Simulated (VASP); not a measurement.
# Sc (P6/mmm) in VASP: single point with PBEsol

Aim: the single point of Sc with PBEsol.

All numbers are computed with VASP 6.6.1; they aren't measurements. Logs are shortened: lines on timing, memory, paths and dates and some standing lists are left out, and cuts for length are marked.

## (1) The cell of the first run

Symmetry: P6/mmm, No. 191, hexagonal system. Conventional cell: a = 5.430 Å, b = 5.430 Å, c = 3.044 Å, α = 90.00°, β = 90.00°, γ = 120.00°. Within 4.0 Å of Sc (site symmetry 6/mmm) lie 2 Sc at 3.04 Å.

This isn't the form of Sc at room conditions, which is hcp.

## (2) Single point, PBEsol

INCAR

```
SYSTEM = Sc
  ALGO = Normal
  EDIFF = 1E-6
  ENCUT = 500
  GGA = PS
  GGA_COMPAT = .False.
  ISIF = 2
  ISMEAR = 1
  LASPH = .True.
  LCHARG = .False.
  LREAL = .False.
  LWAVE = .False.
  NBANDS = 12
  NELM = 120
  PREC = Accurate
  SIGMA = 0.1
```

KPOINTS

```
k-points
0
Gamma
  5 5 8
  0 0 0
```

POSCAR

```
Sc
1.0
    5.4296690000      0.0000000000      0.0000000000
   -2.7148340000      4.7022310000      0.0000000000
    0.0000000000      0.0000000000      3.0440060000
Sc
1
Direct
    0.0000000000      0.0000000000      0.5000000000
```

Potentials or basis: VASP PAW PBE potentials, release 64 (Sc_sv).

The run is started by

```
> cat potpaw_PBE.64/Sc_sv/POTCAR > POTCAR
> mpirun -np 1 vasp_std > vasp.out
```

OUTCAR:

```text
SYSTEM = Sc
   EDIFF = 1E-6
   ENCUT = 500
   GGA = PS
   ISIF = 2
   ISMEAR = 1
   LASPH = .True.
   LREAL = .False.
   NELM = 120
   PREC = Accurate

 ion  position               nearest neighbor table
   1  0.000  0.000  0.500-

  LATTYP: Found a hexagonal cell.
 ALAT       =     5.4296690000
 C/A-ratio  =     0.5606245979

  Lattice vectors:

 A1 = (   5.4296690000,   0.0000000000,   0.0000000000)
 A2 = (  -2.7148340000,   4.7022310000,   0.0000000000)
 A3 = (   0.0000000000,   0.0000000000,   3.0440060000)

Analysis of symmetry for initial positions (statically):
=====================================================================
 Subroutine PRICEL returns:
 Original cell was already a primitive cell.

 Routine SETGRP: Setting up the symmetry group for a
 hexagonal supercell.

 Subroutine GETGRP returns: Found 24 space group operations
 (whereof 24 operations were pure point group operations)
 out of a pool of 24 trial point group operations.

The static configuration has the point symmetry D_6h.

Analysis of symmetry for dynamics (positions and initial velocities):
=====================================================================
 Subroutine PRICEL returns:
 Original cell was already a primitive cell.

 Routine SETGRP: Setting up the symmetry group for a
 hexagonal supercell.

 Subroutine GETGRP returns: Found 24 space group operations
 (whereof 24 operations were pure point group operations)
 out of a pool of 24 trial point group operations.

The dynamic configuration has the point symmetry D_6h.

 Subroutine INISYM returns: Found 24 space group operations
 (whereof 24 operations are pure point group operations),
 and found     1 'primitive' translations

----------------------------------------------------------------------------------------

                                     Primitive cell

  volume of cell :      77.7182

  direct lattice vectors                    reciprocal lattice vectors
     5.429669000  0.000000000  0.000000000     0.184173289  0.106332485  0.000000000
    -2.714834000  4.702231000  0.000000000     0.000000000  0.212665009  0.000000000
     0.000000000  0.000000000  3.044006000     0.000000000  0.000000000  0.328514464

  length of vectors
     5.429669000  5.429668500  3.044006000     0.212664990  0.212665009  0.328514464

  position of ions in fractional coordinates (direct lattice)
     0.000000000  0.000000000  0.500000000

  ion indices of the primitive-cell ions
   primitive index   ion index
                 1           1

----------------------------------------------------------------------------------------

 KPOINTS: k-points

Automatic generation of k-mesh.
 Grid dimensions read from file:
 generate k-points for:    5    5    8

 Generating k-lattice:

  Cartesian coordinates                     Fractional coordinates (reciprocal lattice)
     0.036834658  0.021266497  0.000000000     0.200000000  0.000000000  0.000000000
     0.000000000  0.042533002  0.000000000     0.000000000  0.200000000  0.000000000
     0.000000000  0.000000000  0.041064308     0.000000000  0.000000000  0.125000000

  Length of vectors
     0.042532998  0.042533002  0.041064308

  Shift w.r.t. Gamma in fractional coordinates (k-lattice)
     0.000000000  0.000000000  0.000000000

 Subroutine IBZKPT returns following result:
 ===========================================

 Found     25 irreducible k-points:

 Following reciprocal coordinates:
            Coordinates               Weight
  0.000000  0.000000  0.000000      1.000000
  0.200000  0.000000  0.000000      6.000000
  0.400000  0.000000  0.000000      6.000000
  0.200000  0.200000  0.000000      6.000000
  0.400000  0.200000  0.000000      6.000000
  0.000000  0.000000  0.125000      2.000000
[... 16 lines left out ...]
  0.400000  0.000000  0.500000      6.000000
  0.200000  0.200000  0.500000      6.000000
   k-points           NKPTS =     25   k-points in BZ     NKDIM =     25   number of bands    NBANDS=     12
   number of dos      NEDOS =    301   number of ions     NIONS =      1
   total plane-waves  NPLWV =  38400
   dimension x,y,z NGX =    40 NGY =   40 NGZ =   24
   dimension x,y,z NGXF=    80 NGYF=   80 NGZF=   48
   ions per type =               1
   NGX,Y,Z   is equivalent  to a cutoff of  12.25, 12.25, 13.11 a.u.
   NGXF,Y,Z  is equivalent  to a cutoff of  24.49, 24.49, 26.21 a.u.
 SYSTEM =  Sc
   PREC   = accura    normal or accurate (medium, high low for compatibility)
   ISTART =      0    job   : 0-new  1-cont  2-samecut
   ICHARG =      2    charge: 1-file 2-atom 10-const
   ISPIN  =      1    spin polarized calculation?
   LNONCOLLINEAR =      F non collinear calculations
   LSORBIT =      F    spin-orbit coupling
   LASPH  =      T    aspherical Exc in radial PAW
   ENCUT  =  500.0 eV  36.75 Ry    6.06 a.u.   9.90  9.90  5.55*2*pi/ulx,y,z
   NELM   =    120;   NELMIN=  2; NELMDL= -5     # of ELM steps
   EDIFF  = 0.1E-05   stopping-criterion for ELM
   LREAL  =      F    real-space projection
   EDIFFG = 0.1E-04   stopping-criterion for IOM
   NSW    =      0    number of steps for IOM
   IBRION =     -1    ionic relax: 0-MD 1-quasi-New 2-CG
   NFREE  =      0    steps in history (QN), initial steepest desc. (CG)
   ISIF   =      2    stress and relaxation
   ISYM   =      2    0-nonsym 1-usesym 2-fastsym
   POTIM  = 0.5000    time-step for ionic-motion
   TEBEG  =    0.0;   TEEND  =   0.0 temperature during run
   PSTRESS=    0.0 pullay stress
   NELECT =      11.0000    total number of electrons
   NUPDOWN=      -1.0000    fix difference up-down
   EMIN   =  10.00;   EMAX   =-10.00  energy-range for DOS
   EFERMI =   0.00;   METHOD = LEGACY
   ISMEAR =     1;   SIGMA  =   0.10  broadening in eV -4-tet -1-fermi 0-gaus
   EFERMI_NEDOS =   21; number of points for ismear=-14 and -15
   IALGO  =     38    algorithm
   IMIX   =      4    mixing-type and parameters
     AMIX     =   0.40;   BMIX     =  1.00
     AMIX_MAG =   1.60;   BMIX_MAG =  1.00
  volume/ion in A,a.u.               =      77.72       524.47
  Fermi-wavevector in a.u.,A,eV,Ry     =   0.853162  1.612242  9.903480  0.727885
  Thomas-Fermi vector in A             =   1.969562
   LORBIT       =      0    0 simple, 1 ext, 2 COOP (PROOUT), +10 PAW based schemes
   GGA     = PS    functional components
   LHFCALC =     F    Hartree Fock is set to
   AEXX    =    0.0000 exact exchange contribution
   IVDW    =     0    specifies the selected vdW correction
   LEPSILON=     F    determine dielectric tensor
   LRPA    =     F    only Hartree local field effects (RPA)
 non-spin polarized calculation
 Methfessel and Paxton  Order N= 1 SIGMA  =   0.10
  energy-cutoff  :      500.00
  volume of cell :       77.72
 maximum number of plane-waves:      1995
 NGX is ok and might be reduce to    40

 number of electron      11.0000003 magnetization

 Free energy of the ion-electron system (eV)
  ---------------------------------------------------
  ext. energy  EPLUGINS =         0.00000000
  ---------------------------------------------------
  free energy    TOTEN  =        -3.70750550 eV

  energy without entropy =       -3.70669076  energy(sigma->0) =       -3.70723392

 E-fermi :  -0.7801     XC(G=0):  -5.9232

 val. band max:       -0.7825622164   @ k =   0.0000   0.0000   0.5000
 cond. band min:      -0.7558459525   @ k =   0.4000   0.2000   0.3750
 fundamental gap:      0.0267162639
 Fermi energy:        -0.7800930502

 k-point     1 :       0.0000    0.0000    0.0000
  band No.  band energies     occupation
      1     -51.3425      2.00000
      2     -30.2267      2.00000
      3     -30.2267      2.00000
      4     -29.4609      2.00000
      5      -3.6257      2.00000
      6      -1.0954      2.00008
      7      -0.3803     -0.00000
      8      -0.3803     -0.00000
      9       1.3739      0.00000
     10       1.3739      0.00000
     11       2.6418      0.00000
     12       2.6418      0.00000

 k-point     2 :       0.2000    0.0000    0.0000
  band No.  band energies     occupation
      1     -51.3425      2.00000
      2     -30.2269      2.00000
      3     -30.2267      2.00000
      4     -29.4609      2.00000
      5      -3.4126      2.00000
      6      -1.0861      2.00013
      7      -0.4750     -0.00014
      8      -0.2874     -0.00000
      9       1.3687      0.00000
     10       1.3726      0.00000
     11       1.5015      0.00000
     12       2.2428      0.00000

 k-point     3 :       0.4000    0.0000    0.0000
  band No.  band energies     occupation
      1     -51.3425      2.00000
      2     -30.2271      2.00000
      3     -30.2268      2.00000
      4     -29.4609      2.00000
      5      -2.9451      2.00000
      6      -1.0144      2.00453
      7      -0.7018      0.02891
      8      -0.0963     -0.00000
      9       0.1759     -0.00000
     10       1.3604      0.00000
     11       1.3705      0.00000
     12       1.6941      0.00000

 k-point     4 :       0.2000    0.2000    0.0000
  band No.  band energies     occupation
      1     -51.3425      2.00000
      2     -30.2270      2.00000
      3     -30.2268      2.00000
      4     -29.4609      2.00000
      5      -3.0577      2.00000
      6      -1.0475      2.00103
      7      -0.6159     -0.04226
      8      -0.1217     -0.00000
      9       0.5649     -0.00000
     10       1.3633      0.00000
     11       1.3696      0.00000
     12       1.3717      0.00000

 k-point     5 :       0.4000    0.2000    0.0000
  band No.  band energies     occupation
      1     -51.3425      2.00000
      2     -30.2271      2.00000
      3     -30.2269      2.00000
      4     -29.4609      2.00000
      5      -2.7601      2.00000
      6      -0.8880      2.06305
      7      -0.8073      1.44257
      8      -0.1240     -0.00000
      9       0.1053     -0.00000
     10       0.8873     -0.00000
     11       1.3608      0.00000
     12       1.3670      0.00000
[... 228 lines left out ...]
      1     -51.2993      2.00000
      2     -30.1863      2.00000
      3     -30.1863      2.00000
      4     -29.8445      2.00000
      5      -0.7826      1.04179
      6      -0.7826      1.04178
      7      -0.0130     -0.00000
      8       0.2423     -0.00000
      9       0.2423     -0.00000
     10       0.4901     -0.00000
     11       3.6832      0.00000
     12       6.9050      0.00000

 k-point    22 :       0.2000    0.0000    0.5000
  band No.  band energies     occupation
      1     -51.2993      2.00000
      2     -30.1864      2.00000
      3     -30.1863      2.00000
      4     -29.8445      2.00000
      5      -0.9017      2.07089
      6      -0.8020      1.36146
      7       0.1570     -0.00000
      8       0.2743     -0.00000
      9       0.2861     -0.00000
     10       0.7905     -0.00000
     11       3.5752      0.00000
     12       5.7703      0.00000

 k-point    23 :       0.4000    0.0000    0.5000
  band No.  band energies     occupation
      1     -51.2993      2.00000
      2     -30.1866      2.00000
      3     -30.1864      2.00000
      4     -29.8445      2.00000
      5      -1.0396      2.00150
      6      -0.8330      1.77161
      7       0.1493     -0.00000
      8       0.3608     -0.00000
      9       0.7566     -0.00000
     10       1.2937      0.00000
     11       3.1634      0.00000
     12       4.6681      0.00000

 k-point    24 :       0.2000    0.2000    0.5000
  band No.  band energies     occupation
      1     -51.2993      2.00000
      2     -30.1865      2.00000
      3     -30.1864      2.00000
      4     -29.8445      2.00000
      5      -0.9935      2.01012
      6      -0.8547      1.94958
      7       0.2209     -0.00000
      8       0.2794     -0.00000
      9       0.6210     -0.00000
     10       1.1987     -0.00000
     11       3.3908      0.00000
     12       5.2002      0.00000

 [... further k-points ...]

------------------------ aborting loop because EDIFF is reached ----------------------------------------

  FORCE on cell =-STRESS in cart. coord.  units (eV):
  Direction    XX          YY          ZZ          XY          YZ          ZX
  --------------------------------------------------------------------------------------
  -------------------------------------------------------------------------------------
  Total       -1.6711014     -1.6711012     -1.6226798     -0.0000002      0.0000000     -0.0000000
  in kB      -34.4501054    -34.4501012    -33.4518855     -0.0000037      0.0000000     -0.0000000
  external PRESSURE =     -34.1173640 kB  Pullay stress =       0.0000000 kB

 VOLUME and BASIS-vectors are now :
 -----------------------------------------------------------------------------
  energy-cutoff  :      500.00
  volume of cell :       77.72
      direct lattice vectors                 reciprocal lattice vectors
     5.429669000  0.000000000  0.000000000     0.184173289  0.106332485  0.000000000
    -2.714834000  4.702231000  0.000000000     0.000000000  0.212665009  0.000000000
     0.000000000  0.000000000  3.044006000     0.000000000  0.000000000  0.328514464

 POSITION                                       TOTAL-FORCE (eV/Angst)
 -----------------------------------------------------------------------------------
      0.00000      0.00000      1.52200        -0.000000      0.000000      0.000000
 -----------------------------------------------------------------------------------
    total drift:                               -0.000000     -0.000000      0.000000

  FREE ENERGIE OF THE ION-ELECTRON SYSTEM (eV)
  ---------------------------------------------------
  free  energy   TOTEN  =        -3.7075054982 eV

  energy  without entropy=       -3.7066907624  energy(sigma->0) =       -3.70723392
```

Run time: 17 s. Hardware: 1 thread of AMD EPYC 7R13 (Zen 3), shared host; peak memory 0.15 GiB.

What came out:

```yaml
Free_energy: -3.7075 eV
Pressure: -3.4 GPa
Band_gap_on_the_k_mesh: zero (an odd number of electrons rules out a gap without spin polarisation)
```

Stress tensor (GPa, compression positive):
```
-3.45  0.00  0.00
 0.00 -3.45  0.00
 0.00  0.00 -3.35
```

Caveat: the cell stands under tension; the PAW data sets were made with another functional, which shifts forces and pressure a little.

The gap in the log of VASP goes by the Fermi energy; the results here count the filled bands.